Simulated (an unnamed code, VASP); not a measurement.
## Two plane-wave programs on VSeS3

File INCAR:

```
SYSTEM = VSeS3
PREC = Accurate
ENCUT = 500
EDIFF = 1E-6
ISMEAR = 0
SIGMA = 0.1
LREAL = .FALSE.
LASPH = .TRUE.
NELM = 200
ALGO = Normal
ISIF = 2
LWAVE = .FALSE.
LCHARG = .TRUE.
ISPIN = 2
MAGMOM = 2 0 0 0 0
LORBIT = 11
LMAXMIX = 4
GGA = PE
LELF = .TRUE.
LVHAR = .TRUE.
NBANDS = 30
GGA_COMPAT = .FALSE.
```

Contents of KPOINTS:

```
Automatic mesh
0
G
  4 4 4
  0 0 0
```

The input POSCAR:

```
VSeS3
1.0
    4.5050893300      0.0000000000      0.0000000000
    0.0000000000      4.5050893300      0.0000000000
    0.0000000000      0.0000000000      4.5050893300
V Se S
1 1 3
Direct
    0.0000000000      0.0000000000      0.0000000000
    0.5000000000      0.5000000000      0.5000000000
    0.5000000000      0.0000000000      0.0000000000
    0.0000000000      0.5000000000      0.0000000000
    0.0000000000      0.0000000000      0.5000000000
```

Input for the unnamed code:

```yaml
crystal:
  lattice:
    - [4.50508933, 0.0, 0.0]
    - [0.0, 4.50508933, 0.0]
    - [0.0, 0.0, 4.50508933]
  atoms:
    - { symbol: V, position: [0.0, 0.0, 0.0], spin: 2.0 }
    - { symbol: Se, position: [0.5, 0.5, 0.5] }
    - { symbol: S, position: [0.5, 0.0, 0.0] }
    - { symbol: S, position: [0.0, 0.5, 0.0] }
    - { symbol: S, position: [0.0, 0.0, 0.5] }
basis:
  ecutwfc: 420
kpoints:
  mp_grid: { grid: [4, 4, 4] }
hamiltonian:
  xc: pbe
scf:
  occupations: { method: gaussian, width: 0.1 }
  lower_state_search: "off"
output:
  forces: true
  stress: true
  eigenvalues: true
  populations: true
magnetization:
  spin_polarized: true
```

Change from the starting cell: species swapped into the BaSnO3 type (Pm-3m, No. 221).

Alike in both runs: task single point; functional PBE; k mesh 4 × 4 × 4; occupations gaussian, width 0.1 eV; collinear spin.

```csv
,VASP,unnamed code
version,VASP 6.6.1,unnamed code
potentials or method,"VASP PAW PBE potentials, release 64 (V_sv, Se, S)","scalar-relativistic, plane waves, PAW"
plane-wave cutoff (eV),500,420
valence electrons in the cell,37,47
```

```csv
,VASP,unnamed code,unnamed code less VASP
gap on the k mesh at the Fermi level (eV),none,none,-
pressure (GPa),2.9,2.9,+0.06
net moment per atom (μB),0.00,0.00,0.000
```

A gap of «none» marks a metal or a gap that the smearing closes. With one functional, cell and mesh, what is left measures potentials, basis and numerics. VASP's potentials hold 37 valence electrons a cell and the unnamed code's 47, so a difference there can come from the potentials and not from the codes. The unnamed code's warnings: seeded moment not kept.

Cost of the runs:

- unnamed code: 9.4 s of wall time on 1 thread of an Arm Neoverse V1, started by `dft run input.yaml --threads 1 --pin off --max-ram 2560MiB --backend cpu --events-out ev --progress --plain --runs-dir out`.

Each time is that of a single run on a host shared with other jobs, which can slow it. A time includes anything else that the run computed. The unnamed code was a development build. These times show the scale of the cost.
